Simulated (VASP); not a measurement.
# Ga2SbP3 (P1) in VASP: single point with PBEsol

Aim: the single point of Ga2SbP3 with PBEsol.

All numbers are computed with VASP 6.6.1; they aren't measurements. Logs are shortened: lines on timing, memory, paths and dates and some standing lists are left out, and cuts for length are marked.

**1. The cell of the first run**

The typed cell holds 12 atoms: a = 5.278 Å, b = 5.716 Å, c = 10.761 Å, α = 62.74°, β = 60.22°, γ = 63.96°.

**2. Single point, PBEsol**

Input file INCAR:

```
ALGO     = Normal         # electronic algorithm
EDIFF    = 1E-6           # SCF threshold, eV
ENCUT    = 500            # plane-wave cutoff, eV
GGA      = PS             # functional
GGA_COMPAT= F            
ISIF     = 2              # what is computed and relaxed
ISMEAR   = -1             # smearing method
LASPH    = T              # aspherical terms in the spheres
LCHARG   = T              # write CHGCAR
LELF     = T              # ELF
LREAL    = F              # projectors in reciprocal space
LVHAR    = T            
LWAVE    = F              # write WAVECAR
NBANDS   = 58             # bands
NELM     = 120            # most SCF steps
PREC     = Accurate       # precision mode
SIGMA    = 0.05           # smearing width, eV
```

Input file KPOINTS:

```
k-points
0
Gamma
  4 4 2
```

Input file POSCAR:

```
Ga2SbP3
1.0
    2.6857221239      1.4779686543      4.2968959530
   -3.1420138311      1.7250258421      4.4531107567
   -0.0260604352     -6.2765395869      8.7405621435
Ga Sb P
4 2 6
Direct
    0.3572698088      0.6770108652      0.2394194033
    0.5960679801      0.2548451088      0.1645808979
    0.7487523947      0.7428995509      0.7866987667
    0.3866897404      0.4438926225      0.7049999282
    0.1401139071     -0.2096276433     -0.0196817469
   -0.1966134492      0.4191436392      0.3561294720
    0.0686928490      0.3749692005     -0.0316514472
    0.4657009799      0.0886378307      0.0425109864
   -0.1825920413     -0.1252399454      0.3493014069
    0.2796045110      0.2898113879      0.5686256593
    0.5635362445     -0.1441950785      0.5923900448
   -0.1963115101      0.1327532720      0.8061314099
```

Potentials or basis: VASP PAW PBE potentials, release 64 (Ga_d, Sb, P).

The run is started by

```
$ cat potpaw_PBE.64/Ga_d/POTCAR potpaw_PBE.64/Sb/POTCAR potpaw_PBE.64/P/POTCAR > POTCAR
$ mpirun -np 1 vasp_std > vasp.out
```

OUTCAR:

```text
EDIFF = 1E-6
   ENCUT = 500
   GGA = PS
   ISIF = 2
   ISMEAR = -1
   LASPH = T
   LREAL = F
   NELM = 120
   PREC = Accurate

 ion  position               nearest neighbor table
   1  0.357  0.677  0.239-   8 2.40   9 2.42   2 2.48   6 2.74   5 3.22   6 3.28
   2  0.596  0.255  0.165-   8 2.39   7 2.47   9 2.48   1 2.48
   3  0.749  0.743  0.787-  11 2.45  12 2.48   7 2.74   5 2.80   4 2.90
   4  0.387  0.444  0.705-  10 2.39   7 2.42  11 2.47  12 2.52   3 2.90   6 3.31
   5  0.140  0.790  0.980-   7 2.63  12 2.72   3 2.80   8 3.06   7 3.14   1 3.22   8 3.33   6 3.51

   6  0.803  0.419  0.356-   9 2.60  10 2.72   1 2.74   9 3.11   1 3.28   4 3.31  11 3.36   5 3.51

   7  0.069  0.375  0.968-   8 2.27   4 2.42   2 2.47   5 2.63   3 2.74   5 3.14
   8  0.466  0.089  0.043-  12 2.24   7 2.27   2 2.39   1 2.40   5 3.06   5 3.33
   9  0.817  0.875  0.349-  11 2.24   1 2.42   2 2.48   6 2.60   6 3.11
  10  0.280  0.290  0.569-  11 2.24   4 2.39  12 2.67   6 2.72
  11  0.564  0.856  0.592-  10 2.24   9 2.24   3 2.45   4 2.47   6 3.36
  12  0.804  0.133  0.806-   8 2.24   3 2.48   4 2.52  10 2.67   5 2.72

  LATTYP: Found a triclinic cell.
 ALAT       =     5.7164814775
 B/A-ratio  =     0.9233536382
 C/A-ratio  =     1.6338415658
 COS(alpha) =     0.0070986990
 COS(beta)  =     0.2796704793
 COS(gamma) =     0.4389783209

  Lattice vectors:

 A1 = (   3.1420138311,  -1.7250258421,  -4.4531107567)
 A2 = (  -2.6857221239,  -1.4779686543,  -4.2968959530)
 A3 = (   2.7117825591,   7.7545082412,  -4.4436661905)

Analysis of symmetry for initial positions (statically):
=====================================================================
 Subroutine PRICEL returns:
 Original cell was already a primitive cell.

 Routine SETGRP: Setting up the symmetry group for a
 triclinic supercell.

 Subroutine GETGRP returns: Found  1 space group operations
 (whereof  1 operations were pure point group operations)
 out of a pool of  2 trial point group operations.

The static configuration has the point symmetry C_1 .

Analysis of symmetry for dynamics (positions and initial velocities):
=====================================================================
 Subroutine PRICEL returns:
 Original cell was already a primitive cell.

[... 128 lines left out ...]
   ISIF   =      2    stress and relaxation
   ISYM   =      2    0-nonsym 1-usesym 2-fastsym
   POTIM  = 0.5000    time-step for ionic-motion
   TEBEG  =    0.0;   TEEND  =   0.0 temperature during run
   PSTRESS=    0.0 pullay stress
   NELECT =      92.0000    total number of electrons
   NUPDOWN=      -1.0000    fix difference up-down
   EMIN   =  10.00;   EMAX   =-10.00  energy-range for DOS
   EFERMI =   0.00;   METHOD = LEGACY
   ISMEAR =    -1;   SIGMA  =   0.05  broadening in eV -4-tet -1-fermi 0-gaus
   EFERMI_NEDOS =   21; number of points for ismear=-14 and -15
   IALGO  =     38    algorithm
   IMIX   =      4    mixing-type and parameters
     AMIX     =   0.40;   BMIX     =  1.00
     AMIX_MAG =   1.60;   BMIX_MAG =  1.00
  volume/ion in A,a.u.               =      20.08       135.48
  Fermi-wavevector in a.u.,A,eV,Ry     =   1.187733  2.244489 19.193858  1.410709
  Thomas-Fermi vector in A             =   2.323878
   LORBIT       =      0    0 simple, 1 ext, 2 COOP (PROOUT), +10 PAW based schemes
   GGA     = PS    functional components
   LHFCALC =     F    Hartree Fock is set to
   AEXX    =    0.0000 exact exchange contribution
   IVDW    =     0    specifies the selected vdW correction
   LEPSILON=     F    determine dielectric tensor
   LRPA    =     F    only Hartree local field effects (RPA)
 non-spin polarized calculation
  energy-cutoff  :      500.00
  volume of cell :      240.91
 maximum number of plane-waves:      6136
 NGX is ok and might be reduce to    40

 number of electron      92.0000003 magnetization

 Free energy of the ion-electron system (eV)
  ---------------------------------------------------
  ext. energy  EPLUGINS =         0.00000000
  ---------------------------------------------------
  free energy    TOTEN  =       -56.61817145 eV

  energy without entropy =      -56.60287621  energy(sigma->0) =      -56.61052383

 E-fermi :   6.5991     XC(G=0): -10.3837

 val. band max:        6.5769429096   @ k =   0.5000   0.0000  -0.0000
 cond. band min:       6.6667288367   @ k =   0.5000   0.0000   0.5000
 fundamental gap:      0.0897859271
 Fermi energy:         6.5990746080

 k-point     1 :       0.0000    0.0000    0.0000
  band No.  band energies     occupation
      1      -8.6092      2.00000
      2      -8.5727      2.00000
      3      -8.5663      2.00000
      4      -8.5541      2.00000
      5      -8.5101      2.00000
      6      -8.5054      2.00000
[... 1209 lines left out ...]
     57       9.9387      0.00000
     58      10.1072      0.00000

------------------------ aborting loop because EDIFF is reached ----------------------------------------

  FORCE on cell =-STRESS in cart. coord.  units (eV):
  Direction    XX          YY          ZZ          XY          YZ          ZX
  --------------------------------------------------------------------------------------
  -------------------------------------------------------------------------------------
  Total        0.0561872      0.0502048      0.0780437     -0.0328887      0.0445292      0.0168963
  in kB        0.3736729      0.3338872      0.5190295     -0.2187265      0.2961414      0.1123686
  external PRESSURE =       0.4088632 kB  Pullay stress =       0.0000000 kB

 VOLUME and BASIS-vectors are now :
 -----------------------------------------------------------------------------
  energy-cutoff  :      500.00
  volume of cell :      240.91
      direct lattice vectors                 reciprocal lattice vectors
     2.685722124  1.477968654  4.296895953     0.178604785  0.113514700  0.082046671
    -3.142013831  1.725025842  4.453110757    -0.165571301  0.097906363  0.069812249
    -0.026060435 -6.276539587  8.740562144    -0.003448158 -0.105685277  0.038506941

 POSITION                                       TOTAL-FORCE (eV/Angst)
 -----------------------------------------------------------------------------------
     -1.17389      0.19317      6.64262        -0.008243      0.000556     -0.006404
      0.79586      0.28759      5.13463        -0.005104     -0.001462     -0.004693
     -0.34376     -2.54959     13.40171        -0.001814      0.005304      0.007569
     -0.37455     -3.08772      9.80036         0.002579     -0.001968     -0.008490
     -2.13260     -4.58251     12.69020        -0.004716     -0.002298      0.022192
      0.83144     -0.32485      8.43133         0.034176     -0.001854     -0.013720
     -1.01890     -5.32952     10.42886         0.015708     -0.002640     -0.017352
      0.97113      0.57437      2.76735         0.004895      0.013213     -0.001441
     -0.56228      0.52468     10.46081        -0.015719     -0.002434      0.028994
     -0.17447     -2.65582      7.46210         0.007757     -0.007510      0.001673
     -1.19089     -1.40899     11.41027        -0.012182      0.015787     -0.001170
      1.72036     -3.64289     11.09057        -0.017336     -0.014694     -0.007158
 -----------------------------------------------------------------------------------
    total drift:                               -0.000594      0.001197     -0.001573

  FREE ENERGIE OF THE ION-ELECTRON SYSTEM (eV)
  ---------------------------------------------------
  free  energy   TOTEN  =       -56.6181714522 eV

  energy  without entropy=      -56.6028762128  energy(sigma->0) =      -56.61052383
```

stdout:

```text
POSCAR found type information on POSCAR GaSbP
 POSCAR found :  3 types and      12 ions
 scaLAPACK will be used
 -----------------------------------------------------------------------------
|                                                                             |
|                                                                             |
|     You enforced a specific xc type in the INCAR file but a different       |
|     I HOPE YOU KNOW WHAT YOU ARE DOING!                                     |
|                                                                             |
 -----------------------------------------------------------------------------

 LDA part: xc-table for (Slater+PW92), standard interpolation
 POSCAR, INCAR and KPOINTS ok, starting setup
 FFT: planning ... GRIDC
 FFT: planning ... GRID_SOFT
 FFT: planning ... GRID
 WAVECAR not read
 entering main loop
```

Wall time 9.6 min (1 thread of Oxide Virtual Turin-like, shared host); peak memory 0.44 GiB.

Results:

- Free energy: -56.6182 eV
- Pressure: 0.0 GPa
- Largest force: 0.037 eV/Å
- Band gap on the k mesh: zero (bands 46 and 47 overlap by 0.60 eV)

Forces in eV/Å, atoms in the order of the input:
```
Ga  -0.008  0.001 -0.006
Ga  -0.005 -0.001 -0.005
Ga  -0.002  0.005  0.008
Ga   0.003 -0.002 -0.008
Sb  -0.005 -0.002  0.022
Sb   0.034 -0.002 -0.014
P    0.016 -0.003 -0.017
P    0.005  0.013 -0.001
P   -0.016 -0.002  0.029
P    0.008 -0.008  0.002
P   -0.012  0.016 -0.001
P   -0.017 -0.015 -0.007
```

Levels at points of the mesh, in eV from the Fermi level:
```tsv
k point	band 43	band 44	band 45	band 46	band 47	band 48	band 49	band 50
(0.00, 0.00, 0.00)	-2.40	-2.12	-1.38	-0.83	0.50	0.67	1.19	2.24
(0.50, 0.00, 0.00)	-1.51	-1.30	-0.93	-0.02	0.49	1.01	1.38	1.80
(0.00, 0.50, 0.00)	-1.46	-1.02	-0.77	-0.51	-0.18	-0.04	0.32	0.58
(0.50, 0.50, 0.00)	-1.49	-1.26	-0.62	0.16	0.33	0.80	0.97	1.44
(0.00, 0.00, 0.50)	-1.77	-1.24	-1.13	-0.80	0.30	0.84	0.90	1.36
(0.50, 0.00, 0.50)	-1.64	-0.78	-0.26	0.07	0.97	1.21	1.73	1.87
(0.00, 0.50, 0.50)	-1.43	-1.13	-0.67	-0.46	-0.34	0.50	0.85	0.96
(0.50, 0.50, 0.50)	-1.25	-0.95	-0.67	-0.20	0.52	0.98	1.35	1.92
```

Caveat: semilocal functionals underestimate gaps, and a narrow one can read as zero; the PAW data sets were made with another functional, which shifts forces and pressure a little; spin-orbit coupling is left out, which moves the levels of the heavy elements.

The gap in the log of VASP goes by the Fermi energy; the results here count the filled bands.